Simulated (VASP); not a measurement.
# AlNi3 (Pm-3m) in VASP: single point with LDA

Aim: the single point of AlNi3 with LDA.

Everything below comes from runs of VASP 6.6.1. Logs are shortened: lines on timing, memory, paths and dates and some standing lists are left out, and cuts for length are marked.

**1. The cell of the first run**

It takes space group Pm-3m (No. 221, cubic). Conventional cell: a = 3.568 Å, b = 3.568 Å, c = 3.568 Å, α = 90.00°, β = 90.00°, γ = 90.00°. Al (site symmetry m-3m) has 12 Ni at 2.52 Å within 3.3 Å. Ni (site symmetry 4/mmm) has 4 Al at 2.52 Å and 8 Ni at 2.52 Å within 3.3 Å.

**2. Single point, LDA**

The input, POSCAR:

```
AlNi3
1.0
    3.5680000000      0.0000000000      0.0000000000
    0.0000000000      3.5680000000      0.0000000000
    0.0000000000      0.0000000000      3.5680000000
Al Ni
1 3
Direct
    0.0000000000      0.0000000000      0.0000000000
    0.0000000000      0.5000000000      0.5000000000
    0.5000000000      0.0000000000      0.5000000000
    0.5000000000      0.5000000000      0.0000000000
```

The input, INCAR.step1:

```
ALGO = Fast
EDIFF = 1E-7
ENCUT = 520
ISIF = 2
ISMEAR = 0
LASPH = T
LCHARG = T
LMAXMIX = 4
LREAL = F
LWAVE = F
NBANDS = 24
NELM = 60
PREC = Accurate
SIGMA = 0.03
```

The input, KPOINTS.step1:

```
k-points
0
Gamma
  24 24 24
```

The input, INCAR.step2:

```
ALGO = Fast
EDIFF = 1E-7
ENCUT = 520
ICHARG = 11
ISIF = 2
ISMEAR = -5
LASPH = T
LCHARG = F
LMAXMIX = 4
LORBIT = 11
LREAL = F
LWAVE = F
NEDOS = 2001
NELM = 60
PREC = Accurate
SIGMA = 0.03
```

The input, KPOINTS.step2:

```
k-points
0
Gamma
  36 36 36
```

Potentials or basis: VASP PAW LDA potentials, release 64 (Al, Ni).

The run is started by

```sh
> cat potpaw_LDA.64/Al/POTCAR potpaw_LDA.64/Ni/POTCAR > POTCAR
> cp INCAR.step1 INCAR
> cp KPOINTS.step1 KPOINTS
> mpirun -np 1 vasp_std > vasp.out
> cp INCAR.step2 INCAR
> cp KPOINTS.step2 KPOINTS
> mpirun -np 1 vasp_std > vasp.out
```

OUTCAR:

```text
EDIFF = 1E-7
   ENCUT = 520
   ICHARG = 11
   ISIF = 2
   ISMEAR = -5
   LASPH = T
   LORBIT = 11
   LREAL = F
   NELM = 60
   PREC = Accurate

 ion  position               nearest neighbor table
   1  0.000  0.000  0.000-   2 2.52   3 2.52   4 2.52   2 2.52   3 2.52   2 2.52   4 2.52   2 2.52
                             3 2.52   4 2.52   3 2.52   4 2.52
   2  0.000  0.500  0.500-   1 2.52   3 2.52   4 2.52   1 2.52   4 2.52   1 2.52   3 2.52   1 2.52
                             3 2.52   4 2.52   4 2.52   3 2.52
   3  0.500  0.000  0.500-   1 2.52   2 2.52   4 2.52   1 2.52   4 2.52   2 2.52   4 2.52   4 2.52
                             1 2.52   2 2.52   1 2.52   2 2.52
   4  0.500  0.500  0.000-   1 2.52   2 2.52   3 2.52   2 2.52   3 2.52   1 2.52   3 2.52   3 2.52
                             1 2.52   2 2.52   2 2.52   1 2.52

  LATTYP: Found a simple cubic cell.
 ALAT       =     3.5680000000

  Lattice vectors:

 A1 = (   3.5680000000,   0.0000000000,   0.0000000000)
 A2 = (   0.0000000000,   3.5680000000,   0.0000000000)
 A3 = (   0.0000000000,   0.0000000000,   3.5680000000)

Analysis of symmetry for initial positions (statically):
=====================================================================
 Subroutine PRICEL returns:
 Original cell was already a primitive cell.

 Routine SETGRP: Setting up the symmetry group for a
 simple cubic supercell.

 Subroutine GETGRP returns: Found 48 space group operations
 (whereof 48 operations were pure point group operations)
 out of a pool of 48 trial point group operations.

The static configuration has the point symmetry O_h .

Analysis of symmetry for dynamics (positions and initial velocities):
=====================================================================
 Subroutine PRICEL returns:
 Original cell was already a primitive cell.

 Routine SETGRP: Setting up the symmetry group for a
 simple cubic supercell.

 Subroutine GETGRP returns: Found 48 space group operations
 (whereof 48 operations were pure point group operations)
 out of a pool of 48 trial point group operations.

The dynamic configuration has the point symmetry O_h .

 Subroutine INISYM returns: Found 48 space group operations
 (whereof 48 operations are pure point group operations),
 and found     1 'primitive' translations

----------------------------------------------------------------------------------------

                                     Primitive cell

  volume of cell :      45.4229

  direct lattice vectors                    reciprocal lattice vectors
     3.568000000  0.000000000  0.000000000     0.280269058  0.000000000  0.000000000
     0.000000000  3.568000000  0.000000000     0.000000000  0.280269058  0.000000000
     0.000000000  0.000000000  3.568000000     0.000000000  0.000000000  0.280269058

  length of vectors
     3.568000000  3.568000000  3.568000000     0.280269058  0.280269058  0.280269058

  position of ions in fractional coordinates (direct lattice)
     0.000000000  0.000000000  0.000000000
     0.000000000  0.500000000  0.500000000
     0.500000000  0.000000000  0.500000000
     0.500000000  0.500000000  0.000000000

  ion indices of the primitive-cell ions
   primitive index   ion index
                 1           1
                 2           2
                 3           3
                 4           4

----------------------------------------------------------------------------------------

 KPOINTS: k-points

Automatic generation of k-mesh.
 Grid dimensions read from file:
 generate k-points for:   36   36   36

 Generating k-lattice:

  Cartesian coordinates                     Fractional coordinates (reciprocal lattice)
     0.007785252  0.000000000  0.000000000     0.027777778  0.000000000  0.000000000
     0.000000000  0.007785252  0.000000000     0.000000000  0.027777778  0.000000000
     0.000000000  0.000000000  0.007785252     0.000000000  0.000000000  0.027777778

  Length of vectors
     0.007785252  0.007785252  0.007785252

  Shift w.r.t. Gamma in fractional coordinates (k-lattice)
     0.000000000  0.000000000  0.000000000

 TETIRR: Found  23294 inequivalent tetrahedra from   279936

 Subroutine IBZKPT returns following result:
 ===========================================

 Found   1330 irreducible k-points:

 Following reciprocal coordinates:
            Coordinates               Weight
  0.000000  0.000000  0.000000      1.000000
  0.027778  0.000000  0.000000      6.000000
  0.055556  0.000000  0.000000      6.000000
  0.083333  0.000000  0.000000      6.000000
  0.111111  0.000000  0.000000      6.000000
  0.138889  0.000000  0.000000      6.000000
[... 16 lines left out ...]
  0.111111  0.027778  0.000000     24.000000
  0.138889  0.027778  0.000000     24.000000
 [... further k-points ...]
   k-points           NKPTS =   1330   k-points in BZ     NKDIM =   1330   number of bands    NBANDS=     20
   number of dos      NEDOS =   2001   number of ions     NIONS =      4
   total plane-waves  NPLWV =  21952
   dimension x,y,z NGX =    28 NGY =   28 NGZ =   28
   dimension x,y,z NGXF=    56 NGYF=   56 NGZF=   56
   ions per type =               1   3
   NGX,Y,Z   is equivalent  to a cutoff of  13.05, 13.05, 13.05 a.u.
   NGXF,Y,Z  is equivalent  to a cutoff of  26.09, 26.09, 26.09 a.u.
 SYSTEM =  unknown system
   PREC   = accura    normal or accurate (medium, high low for compatibility)
   ISTART =      0    job   : 0-new  1-cont  2-samecut
   ICHARG =     11    charge: 1-file 2-atom 10-const
   ISPIN  =      1    spin polarized calculation?
   LNONCOLLINEAR =      F non collinear calculations
   LSORBIT =      F    spin-orbit coupling
   LASPH  =      T    aspherical Exc in radial PAW
   ENCUT  =  520.0 eV  38.22 Ry    6.18 a.u.   6.63  6.63  6.63*2*pi/ulx,y,z
   NELM   =     60;   NELMIN=  2; NELMDL=  0     # of ELM steps
   EDIFF  = 0.1E-06   stopping-criterion for ELM
   LREAL  =      F    real-space projection
   EDIFFG = 0.1E-05   stopping-criterion for IOM
   NSW    =      0    number of steps for IOM
   IBRION =     -1    ionic relax: 0-MD 1-quasi-New 2-CG
   NFREE  =      0    steps in history (QN), initial steepest desc. (CG)
   ISIF   =      2    stress and relaxation
   ISYM   =      2    0-nonsym 1-usesym 2-fastsym
   POTIM  = 0.5000    time-step for ionic-motion
   TEBEG  =    0.0;   TEEND  =   0.0 temperature during run
   PSTRESS=    0.0 pullay stress
   NELECT =      33.0000    total number of electrons
   NUPDOWN=      -1.0000    fix difference up-down
   EMIN   =  10.00;   EMAX   =-10.00  energy-range for DOS
   EFERMI =   0.00;   METHOD = LEGACY
   ISMEAR =    -5;   SIGMA  =   0.03  broadening in eV -4-tet -1-fermi 0-gaus
   EFERMI_NEDOS =   21; number of points for ismear=-14 and -15
   IALGO  =     68    algorithm
   IMIX   =      4    mixing-type and parameters
     AMIX     =   0.40;   BMIX     =  1.00
     AMIX_MAG =   1.60;   BMIX_MAG =  1.00
  volume/ion in A,a.u.               =      11.36        76.63
  Fermi-wavevector in a.u.,A,eV,Ry     =   1.471707  2.781123 29.469143  2.165921
  Thomas-Fermi vector in A             =   2.586810
   LORBIT       =     11    0 simple, 1 ext, 2 COOP (PROOUT), +10 PAW based schemes
   GGA     = CA    functional components
   LHFCALC =     F    Hartree Fock is set to
   AEXX    =    0.0000 exact exchange contribution
   IVDW    =     0    specifies the selected vdW correction
   LEPSILON=     F    determine dielectric tensor
   LRPA    =     F    only Hartree local field effects (RPA)
 non-spin polarized calculation
 RMM-DIIS sequential band-by-band and
 Fermi weights with tetrahedron method with Bloechl corrections
  energy-cutoff  :      520.00
  volume of cell :       45.42
 maximum number of plane-waves:      1246
 NGX is ok and might be reduce to    28

 number of electron      33.0000022 magnetization

 Free energy of the ion-electron system (eV)
  ---------------------------------------------------
  ext. energy  EPLUGINS =         0.00000000
  ---------------------------------------------------
  free energy    TOTEN  =       -25.67491105 eV

  energy without entropy =      -25.67491105  energy(sigma->0) =      -25.67491105

 E-fermi :   9.0637     XC(G=0): -12.9501

 val. band max:        9.0650960009   @ k =   0.4722   0.1111   0.1111
 cond. band min:       9.0482808839   @ k =   0.1667   0.0278   0.0000
 fundamental gap:     -0.0168151170
 Fermi energy:         9.0636963678

 k-point     1 :       0.0000    0.0000    0.0000
  band No.  band energies     occupation
      1      -0.7552      2.00000
      2       4.9199      2.00000
      3       5.6080      2.00000
      4       5.6080      2.00000
      5       5.9902      2.00000
      6       5.9902      2.00000
[... 12 lines left out ...]
     19      10.0017      0.00000
     20      15.7251      0.00000

 k-point     2 :       0.0278    0.0000    0.0000
  band No.  band energies     occupation
      1      -0.7458      2.00000
      2       4.9231      2.00000
      3       5.6021      2.00000
      4       5.6140      2.00000
      5       5.9917      2.00000
      6       5.9917      2.00000
[... 12 lines left out ...]
     19      10.0484      0.00000
     20      15.7478      0.00000
[... 465 lines left out ...]
      3       5.5164      2.00000
      4       5.6998      2.00000
      5       6.0068      2.00000
      6       6.0138      2.00000
[... 12 lines left out ...]
     19      10.5601      0.00000
     20      15.7485      0.00000

 k-point    24 :       0.1389    0.0278    0.0000
  band No.  band energies     occupation
      1      -0.5123      2.00000
      2       4.9753      2.00000
      3       5.4660      2.00000
      4       5.7515      2.00000
      5       6.0183      2.00000
      6       6.0259      2.00000
[... 12 lines left out ...]
     19      10.7730      0.00000
     20      15.7448      0.00000

 [... further k-points ...]

------------------------ aborting loop because EDIFF is reached ----------------------------------------

  FORCE on cell =-STRESS in cart. coord.  units (eV):
  Direction    XX          YY          ZZ          XY          YZ          ZX
  --------------------------------------------------------------------------------------
  -------------------------------------------------------------------------------------
  Total       -3.9432816     -3.9432816     -3.9432816      0.0000000      0.0000000     -0.0000000
  in kB     -139.0893365   -139.0893365   -139.0893365      0.0000000      0.0000000     -0.0000000
  external PRESSURE =    -139.0893365 kB  Pullay stress =       0.0000000 kB

 VOLUME and BASIS-vectors are now :
 -----------------------------------------------------------------------------
  energy-cutoff  :      520.00
  volume of cell :       45.42
      direct lattice vectors                 reciprocal lattice vectors
     3.568000000  0.000000000  0.000000000     0.280269058  0.000000000  0.000000000
     0.000000000  3.568000000  0.000000000     0.000000000  0.280269058  0.000000000
     0.000000000  0.000000000  3.568000000     0.000000000  0.000000000  0.280269058

 POSITION                                       TOTAL-FORCE (eV/Angst)
 -----------------------------------------------------------------------------------
      0.00000      0.00000      0.00000         0.000000      0.000000      0.000000
      0.00000      1.78400      1.78400         0.000000      0.000000      0.000000
      1.78400      0.00000      1.78400         0.000000      0.000000      0.000000
      1.78400      1.78400      0.00000         0.000000      0.000000      0.000000
 -----------------------------------------------------------------------------------
    total drift:                                0.000000      0.000000      0.000000

  FREE ENERGIE OF THE ION-ELECTRON SYSTEM (eV)
  ---------------------------------------------------
  free  energy   TOTEN  =       -25.6749110483 eV

  energy  without entropy=      -25.6749110483  energy(sigma->0) =      -25.67491105

 total charge

# of ion       s       p       d       tot
------------------------------------------
    1        0.410   0.392   0.000   0.802
    2        0.493   0.507   8.398   9.397
    3        0.493   0.507   8.398   9.397
    4        0.493   0.507   8.398   9.397
--------------------------------------------------
tot          1.890   1.912  25.193  28.994
```

Run time: 32 min. Hardware: 1 thread of Intel Xeon 8259CL, shared host; peak memory 1.1 GiB.

Results:

```yaml
Valence_electrons_inside_the_program's_atomic_spheres: Al 0.80; Ni 9.40
```

Levels at points of the mesh, in eV from the Fermi level:
```csv
k point,band 13,band 14,band 15,band 16,band 17,band 18,band 19,band 20
"(0.00, 0.00, 0.00)",-0.05,0.18,0.18,0.18,0.94,0.94,0.94,6.66
"(0.50, 0.00, 0.00)",-1.00,-0.99,-0.84,-0.32,0.18,5.56,5.56,5.65
"(0.50, 0.50, 0.00)",-1.12,-1.04,-0.79,-0.73,-0.42,1.04,1.04,8.17
"(0.50, 0.50, 0.50)",-1.12,-0.89,-0.89,-0.06,-0.01,-0.01,-0.01,3.44
```

Spin polarisation is off, so any magnetic state and its effect on volume and gap are missing.
